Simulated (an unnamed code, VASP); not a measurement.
# Mg: VASP beside the unnamed code

```
Mg
1.0
     3.09127    0.00000    0.00000
    -1.54564    2.67712    0.00000
     0.00000    0.00000   21.99063
Mg
3
Direct
  0.66667 0.33333 0.31832
  0.33333 0.66667 0.43850
  0.66667 0.33333 0.55675
```

Alike in both runs: task single point; functional PBE; dispersion D3(BJ); k mesh 12 × 12 × 1; occupations methfessel-paxton of order 1, width 0.1 eV; no spin polarisation.

|  | VASP | unnamed code |
| --- | --- | --- |
| version | VASP 6.6.1 | unnamed code |
| potentials or method | VASP PAW PBE potentials, release 64 (Mg) | scalar-relativistic, plane waves, PAW |
| plane-wave cutoff (eV) | 520 | 420 |
| valence electrons in the cell | 6 | 30 |

VASP gave:

```
gap on the k mesh at the Fermi level (eV) : none
rms of the force components (eV/Å)        : 0.041
```

Problem. Estimate the unnamed code's values.

Solution. gap on the k mesh at the Fermi level (eV): none; rms of the force components (eV/Å): 0.043.

Atom by atom the forces differ by 0.003 eV/Å (rms over components). A gap of «none» marks a metal or a gap that the smearing closes. VASP's potentials hold 6 valence electrons a cell and the unnamed code's 30, so a difference there can come from the potentials and not from the codes.

Time and hardware:

|  | VASP | unnamed code |
| --- | --- | --- |
| wall time | not given | 2.2 s |
| run on | 1 core | 4 threads |
| processor | Intel Xeon 8259CL | Arm Neoverse V1 |
| launch command | `mpirun -np 1 vasp_std > vasp.out` | `dft run input.yaml --threads 4 --pin off --max-ram 10240MiB --backend cpu --events-out ev --progress --plain --runs-dir out` |

Each run was timed once on a host shared with other jobs, which can slow it. A run may also have computed things that aren't shown. The unnamed code was a development build.
